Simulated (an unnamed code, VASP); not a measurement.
## Two plane-wave programs on AlN

```xyz
4
Lattice="3.1211 0.0000 0.0000 -1.5605 2.7029 0.0000 0.0000 0.0000 17.5000" Properties=species:S:1:pos:R:3 pbc="T T T"
Al    0.0000    1.8020    4.5000
Al    0.0000    1.8020    8.6000
N     1.5605    0.9010    4.5000
N     1.5605    0.9010    8.6000
```

Alike in both runs: task single point; functional PBE; dispersion D3(BJ); k mesh 9 × 9 × 1; occupations gaussian, width 0.05 eV; no spin polarisation.

|  | VASP | unnamed code |
| --- | --- | --- |
| version | VASP 6.6.1 | unnamed code |
| potentials or method | VASP PAW PBE potentials, release 64 (Al, N) | scalar-relativistic, plane waves, PAW |
| plane-wave cutoff (eV) | 520 | 420 |
| valence electrons in the cell | 16 | 16 |

```tsv
	VASP	unnamed code	unnamed code less VASP
gap on the k mesh at the Fermi level (eV)	2.38	2.37	-0.001
least direct gap on the mesh (eV)	3.21	3.21	-0.004
rms of the force components (eV/Å)	0.022	0.022	-0.0001
```

The unnamed code's warnings: xc potential rough in thin density.

How long it took:

- unnamed code: 3.5 s of wall time on 1 thread of an Intel Xeon Platinum 8259CL (Skylake/Cascade Lake), started by `dft run input.yaml --threads 1 --pin off --max-ram 3072MiB --backend cpu --events-out ev --progress --plain --runs-dir out`.

Each run was timed once on a host shared with other jobs, which can slow it. A run may also have computed things that aren't shown. The unnamed code was a development build.
